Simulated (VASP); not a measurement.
# BaTe (strained rocksalt), r²SCAN single-point calculation: the unnamed code's output and VASP's

```
Ba Te
1.0
     0.00000    3.68251    3.49271
     3.68251    0.00000    3.49271
     3.68251    3.68251    0.00000
Ba Te
1 1
Direct
  0.00000 0.00000 0.00000
  0.50000 0.50000 0.50000
```

The unnamed code printed

```
SCF 1 converged in 6 iterations: F = -12963.457873 eV  dr2 = 6.78e-9
  greatest PAW one-centre occupation: 0.997 electrons in one spin orbital (limit 2), on the Te atom at site 1 (counted from 0), in its partial waves of l = 2
NSCF: frozen V_eff on 6 k-points
SCF converged after 6 iterations
Free energy (F): -12963.457873 eV
Harris-Foulkes:  -12963.457873 eV  (|F-HF|=8.62e-9)
Internal energy: -12963.457873 eV  (E = F + TS)
E sigma→0 (E₀):  -12963.457873 eV
Fermi energy:    5.264725 eV
--- Per-component energies (eV) ---
  E_band       = -376.577910
  E_kinetic    = 347.472745
  E_local      = -1956.603873  (includes V_loc(G=0)·N_el)
  E_nonlocal   = -254.516502
  E_hartree    = 1080.080551
  E_xc         = -272.367588
  E_vxc        = -259.073762  (∫ρ·V_xc dr)
  E_paw        = -9938.639113  (= ΣΔE_a)
  E_vpaw       = -428.011527  (= ΣTr[D̂ρ^β])
  E_aug_tail   = -0.000038  (compensation charges beyond the density's cutoff)
  E_vtau       = 13.993805  (kinetic-family band-sum trace: ∫τ·v_τ [+ j·A + Jᵃ·Aᵃ] dr)
  E_ewald      = -1969.239327
  E_core_change = 0.355271  (= ΣΔE_core)
  E_smearing   = -0.000000  (= −TS)
  E_closure    = -0.000000  (closes the sum)
  Σ components = -12963.457873   (vs F -12963.457873, Δ=0.00e0)
--- Forces (eV/Å), atoms counted from 1 ---
  atom   1  Ba    -0.00000000     0.00000000     0.00000000
  atom   2  Te     0.00000000     0.00000000     0.00000000
  max |Σ_I F_I| component: 2.45e-29 eV/Å
--- Stress (GPa, compression-positive) ---
       -2.550578       0.000000       0.000000
        0.000000      -2.550578       0.000000
        0.000000       0.000000       0.005661
  P = ⅓ Tr σ = -1.6985 GPa (-16.985 kbar)
--- Band table (eV; the first three rows and the last of 30) ---
  k-point 0: bands = ["-30.3358", "-30.3284", "-30.3280", "-30.3205", "-30.3205", "-22.7883", "-7.5173", "-7.5173", "-7.5114", "-4.3689", "5.1735", "5.1735", "5.2647", "8.3402", "8.5497", "8.5497", "8.8468"]
  k-point 1: bands = ["-30.3358", "-30.3284", "-30.3280", "-30.3205", "-30.3205", "-22.7863", "-7.5899", "-7.5213", "-7.5136", "-4.2309", "4.5464", "4.9041", "4.9359", "8.6115", "8.8770", "9.0285", "9.2873"]
  k-point 2: bands = ["-30.3357", "-30.3283", "-30.3281", "-30.3204", "-30.3204", "-22.7822", "-7.7268", "-7.5295", "-7.5131", "-3.9602", "3.6490", "4.4768", "4.4891", "8.9951", "9.7159", "9.7515", "10.6110"]
  k-point 29: bands = ["-30.3357", "-30.3284", "-30.3283", "-30.3203", "-30.3203", "-22.7756", "-7.6534", "-7.5825", "-7.5825", "-4.1768", "4.2738", "4.7685", "4.7685", "7.3133", "10.1159", "10.1661", "11.1321"]
```

Each program uses its own PAW datasets. VASP's cell holds 16 valence electrons and the unnamed code's 26. The unnamed code's stress includes a Pulay correction; VASP's doesn't.

Task: What does VASP give for the same cell and level of theory?

Result: gap between bands v and c 1.98 eV; least direct gap 2.38 eV; pressure -1.5 GPa.

From OUTCAR

```
k-points           NKPTS =     30   k-points in BZ     NKDIM =     30   number of bands    NBANDS=     15

   NELECT =      16.0000    total number of electrons

   dimension x,y,z NGX =    40 NGY =   40 NGZ =   40
   dimension x,y,z NGXF=    80 NGYF=   80 NGZF=   80

  energy-cutoff  :      520.00
  volume of cell :       94.73
      direct lattice vectors                 reciprocal lattice vectors
     0.000000000  3.682513275  3.492713615    -0.135776836  0.135776836  0.143155167
     3.682513275  0.000000000  3.492713615     0.135776836 -0.135776836  0.143155167
     3.682513275  3.682513275  0.000000000     0.135776836  0.135776836 -0.143155167

 k-points in reciprocal lattice and weights: KPOINTS created by Atomic Simulation Env
   0.00000000  0.00000000  0.00000000       0.005
   0.16666667  0.00000000  0.00000000       0.037
   0.33333333  0.00000000  0.00000000       0.037
   0.50000000  0.00000000  0.00000000       0.019
   0.16666667  0.16666667  0.00000000       0.009
   0.33333333  0.16666667  0.00000000       0.037
   0.50000000  0.16666667  0.00000000       0.037
  -0.33333333  0.16666667  0.00000000       0.037
   ...

 E-fermi :   1.6335

 k-point     1 :       0.0000    0.0000    0.0000
  band No.  band energies     occupation
      1     -26.6131      2.00000
      2     -11.3231      2.00000
      3     -11.3231      2.00000
      4     -11.3134      2.00000
      5      -8.1380      2.00000
      6       1.4431      2.00000
      7       1.4431      2.00000
      8       1.5423      2.00000
      9       4.5502      0.00000
     10       4.7602      0.00000
     11       4.7602      0.00000
     12       5.0564      0.00000
     13       5.3447      0.00000
     14       5.6694      0.00000
     15       8.9280      0.00000

 k-point     2 :       0.1667    0.0000    0.0000
  band No.  band energies     occupation
      1     -26.6111      2.00000
      2     -11.3935      2.00000
      3     -11.3273      2.00000
      4     -11.3173      2.00000
      5      -7.9995      2.00000
      6       0.7941      2.00000
      7       1.1564      2.00000
      8       1.1916      2.00000
      9       4.8379      0.00000
     10       5.0986      0.00000
     11       5.2470      0.00000
     12       5.5216      0.00000
     13       5.9669      0.00000
     14       6.4115      0.00000
     15       9.6596      0.00000

 k-point     3 :       0.3333    0.0000    0.0000
  band No.  band energies     occupation
      1     -26.6070      2.00000
      2     -11.5291      2.00000
      3     -11.3357      2.00000
      4     -11.3174      2.00000
      5      -7.7268      2.00000
      6      -0.1260      2.00000
      7       0.7101      2.00000
      8       0.7213      2.00000
      9       5.2528      0.00000
     10       5.9553      0.00000
     11       5.9831      0.00000
     12       6.8374      0.00000
     13       7.3833      0.00000
     14       7.8769      0.00000
     15       9.6031      0.00000

 k-point     4 :       0.5000    0.0000    0.0000
  band No.  band energies     occupation
      1     -26.6050      2.00000
      2     -11.5915      2.00000
      3     -11.3399      2.00000
      4     -11.3173      2.00000
      5      -7.5907      2.00000
      6      -0.4949      2.00000
      7       0.5150      2.00000
      8       0.5440      2.00000
      9       5.9485      0.00000
     10       6.4605      0.00000
     11       6.6299      0.00000
     12       6.7257      0.00000
     13       8.5268      0.00000
     14       8.6401      0.00000
     15       8.8944      0.00000

 k-point     5 :       0.1667    0.1667    0.0000
  band No.  band energies     occupation
      1     -26.6100      2.00000
      2     -11.3991      2.00000
      3     -11.3391      2.00000
      4     -11.3391      2.00000
      5      -7.9320      2.00000
      6       0.4631      2.00000
      7       1.2299      2.00000
      8       1.2299      2.00000
      9       4.5158      0.00000
     10       4.9518      0.00000
     11       5.5470      0.00000
     12       5.6344      0.00000
     13       5.6344      0.00000
     14       7.7851      0.00000
     15       9.9976      0.00000

 k-point     6 :       0.3333    0.1667    0.0000
  band No.  band energies     occupation
      1     -26.6065      2.00000
      2     -11.4916      2.00000
      3     -11.3514      2.00000
      4     -11.3393      2.00000
      5      -7.7703      2.00000
      6      -0.0189      2.00000
      7       0.8332      2.00000
      8       0.9441      2.00000
      9       4.4975      0.00000
     10       5.7741      0.00000
     11       6.1493      0.00000
     12       6.5155      0.00000
     13       6.6165      0.00000
     14       8.7925      0.00000
     15      10.1603      0.00000

 ...

  Total       -1.3949517     -1.3949517      0.2155496      0.0000000      0.0000000      0.0000000
  in kB      -23.5932692    -23.5932692      3.6456610      0.0000000      0.0000000      0.0000000
  external PRESSURE =     -14.5136258 kB  Pullay stress =       0.0000000 kB

 POSITION                                       TOTAL-FORCE (eV/Angst)
 -----------------------------------------------------------------------------------
      0.00000      0.00000      0.00000         0.000000      0.000000      0.000000
      3.68251      3.68251      3.49271         0.000000      0.000000     -0.000000
 -----------------------------------------------------------------------------------
    total drift:                                0.000000     -0.000000     -0.000000

  FREE ENERGIE OF THE ION-ELECTRON SYSTEM (eV)
  ---------------------------------------------------
  free  energy   TOTEN  =       -55.9707197180 eV

  energy  without entropy=      -55.9707197180  energy(sigma->0) =      -55.97071972
```

VASP's potentials hold 16 valence electrons a cell and the unnamed code's 26, so a difference between the two programs can come from the potentials and not from the codes.

Timing: the r2SCAN single point behind this (2 atoms in its input) needed 3.9 min of wall time on one MPI rank of Intel Xeon Platinum 8488C. Launch command: `mpirun -np 1 vasp_std`. The host was shared with other jobs, which can slow a run.
